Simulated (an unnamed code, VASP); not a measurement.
## One calculation of ZrB2, two programs

INCAR

```
SYSTEM = ZrB2
  PREC = Accurate
  ENCUT = 420
  EDIFF = 1E-8
  ISMEAR = -1
  SIGMA = 0.05
  LREAL = .False.
  LASPH = .True.
  NELM = 120
  ALGO = Normal
  ISIF = 2
  LWAVE = .False.
  LCHARG = .False.
  GGA = PS
  LEFG = .True.
  NBANDS = 69
  GGA_COMPAT = .False.
```

KPOINTS

```
Automatic mesh
0
Gamma
  7 7 5
  0 0 0
```

File POSCAR:

```
ZrB2
1.0
    4.7550000000      2.7453005300      0.0000000000
   -4.7550000000      2.7453005300      0.0000000000
    0.0000000000      0.0000000000      7.0660000000
Zr B
6 12
Direct
    0.0000000000      0.0000000000      0.0000000000
    0.0000000000      0.0000000000      0.5000000000
    0.3333333333      0.6666666667      0.0000000000
    0.3333333333      0.6666666667      0.5000000000
    0.6666666667      0.3333333333      0.0000000000
    0.6666666667      0.3333333333      0.5000000000
    0.3333333333      0.3333333334      0.2500000000
    0.3333333333      0.3333333334      0.7500000000
    0.6666666667      0.0000000000      0.2500000000
    0.6666666667      0.0000000000      0.7500000000
    0.0000000000      0.6666666667      0.2500000000
    0.0000000000      0.6666666667      0.7500000000
    0.3333333333      1.0000000000      0.2500000000
    0.3333333333      1.0000000000      0.7500000000
    0.6666666667      0.6666666666      0.2500000000
    0.6666666667      0.6666666666      0.7500000000
    0.0000000000      0.3333333333      0.2500000000
    0.0000000000      0.3333333333      0.7500000000
```

Input for the unnamed code:

```yaml
crystal:
  lattice:
    - [4.755, 2.74530053, 0.0]
    - [-4.755, 2.74530053, 0.0]
    - [0.0, 0.0, 7.066]
  atoms:
    - { symbol: Zr, position: [0.0, 0.0, 0.0] }
    - { symbol: Zr, position: [0.0, 0.0, 0.5] }
    - { symbol: Zr, position: [0.3333333333, 0.6666666667, 0.0] }
    - { symbol: Zr, position: [0.3333333333, 0.6666666667, 0.5] }
    - { symbol: Zr, position: [0.6666666667, 0.3333333333, 0.0] }
    - { symbol: Zr, position: [0.6666666667, 0.3333333333, 0.5] }
    - { symbol: B, position: [0.3333333333, 0.3333333334, 0.25] }
    - { symbol: B, position: [0.3333333333, 0.3333333334, 0.75] }
    - { symbol: B, position: [0.6666666667, 0.0, 0.25] }
    - { symbol: B, position: [0.6666666667, 0.0, 0.75] }
    - { symbol: B, position: [0.0, 0.6666666667, 0.25] }
    - { symbol: B, position: [0.0, 0.6666666667, 0.75] }
    - { symbol: B, position: [0.3333333333, 1.0, 0.25] }
    - { symbol: B, position: [0.3333333333, 1.0, 0.75] }
    - { symbol: B, position: [0.6666666667, 0.6666666666, 0.25] }
    - { symbol: B, position: [0.6666666667, 0.6666666666, 0.75] }
    - { symbol: B, position: [0.0, 0.3333333333, 0.25] }
    - { symbol: B, position: [0.0, 0.3333333333, 0.75] }
kpoints:
  mp_grid: { grid: [7, 7, 5] }
scf:
  occupations: { method: fermi_dirac, width: 0.05 }
hamiltonian:
  xc: pbesol
  pseudopotentials: { kind: paw }
output:
  forces: true
  efg:
    quadrupole_moments_barn: { Zr: -0.176, B: 0.04059 }
    contact_densities: true
  core_levels:
    shells: { Zr: "3d", B: "1s" }
    counted_from: fermi_level
    add_spin: always
basis:
  ecutwfc: 550
```

Alike in both runs: task electric field gradients; functional PBEsol; k mesh 7 × 7 × 5; occupations fermi-dirac, width 0.05 eV; no spin polarisation.

|  | VASP | unnamed code |
| --- | --- | --- |
| version | VASP 6.6.1 | unnamed code |
| potentials or method | VASP PAW PBE potentials, release 64 (Zr_sv, B) | plane-wave PAW, scalar-relativistic |
| plane-wave cutoff (eV) | 420 | 550 |
| valence electrons in the cell | 108 | 108 |

|  | VASP | unnamed code | unnamed code less VASP |
| --- | --- | --- | --- |
| size of Vzz on the site where it differs most (V/Å²) | 44.1 | 47.5 | +3.35 |

VASP's potentials were made for PBE, not for PBEsol. The functional is the same, so the differences come from potentials, cutoffs and numerics.

How long it took:

- unnamed code: 143 s of wall time on 2 threads of an Intel Xeon at 2.6 GHz (Ice Lake), started by `dft run input.yaml --threads 2 --pin off --max-ram 4096MiB --backend cpu --events-out ev --progress --plain --runs-dir out`.

Each run was timed once on a shared host, so it is rough. A run may also have computed things that aren't shown. The unnamed code was a development build.
